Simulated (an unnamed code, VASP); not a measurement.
## TiTe2 in VASP and in the unnamed code

```
CELL_PARAMETERS angstrom
3.77700 0.00000 0.00000
-1.88850 3.27098 0.00000
0.00000 0.00000 6.49800
ATOMIC_POSITIONS crystal
Te 0.33333 0.66667 0.73720
Te 0.66667 0.33333 0.26280
Ti 0.00000 0.00000 0.00000
```

Alike in both runs: task relaxation of cell and atoms; functional PBEsol; dispersion D4; k mesh 8 × 8 × 4; occupations fermi-dirac, width 0.05 eV; no spin polarisation.

```csv
,VASP,unnamed code
version,VASP 6.6.1,unnamed code
potentials or method,"VASP PAW PBE potentials, release 64 (Te, Ti_sv)",unnamed-code PAW
plane-wave cutoff (eV),600,420
valence electrons in the cell,24,44
```

```csv
,VASP,unnamed code,unnamed code less VASP
"gap on the k mesh at the Fermi level, each at its own relaxed structure (eV)",none,none,-
relaxed volume (Å³/atom),24.48,24.49,+0.004
relaxed length of the cell vector where the two differ most in proportion (Å),6.290,6.296,+0.0055
```

VASP's potentials were made for PBE, not for PBEsol. A gap of «none» marks a metal or a gap that the smearing closes. VASP's potentials hold 24 valence electrons a cell and the unnamed code's 44, so a difference there can come from the potentials and not from the codes.

Spin-orbit coupling is off throughout. Noted on the unnamed code's run: the plane-wave basis is chosen anew once the cell has moved, so the energies of steps on either side of that aren't comparable.

Time and hardware:

- unnamed code: 12 s of wall time on 2 threads of an Intel Xeon 6975P-C (Granite Rapids), started by `dft run input.yaml --threads 2 --pin off --max-ram 5632MiB --backend cpu --events-out ev --progress --plain --runs-dir out`.

Each run was timed once on a shared host, so it is rough. The unnamed code's time covers its whole relaxation, of 7 steps. The unnamed code was a development build.
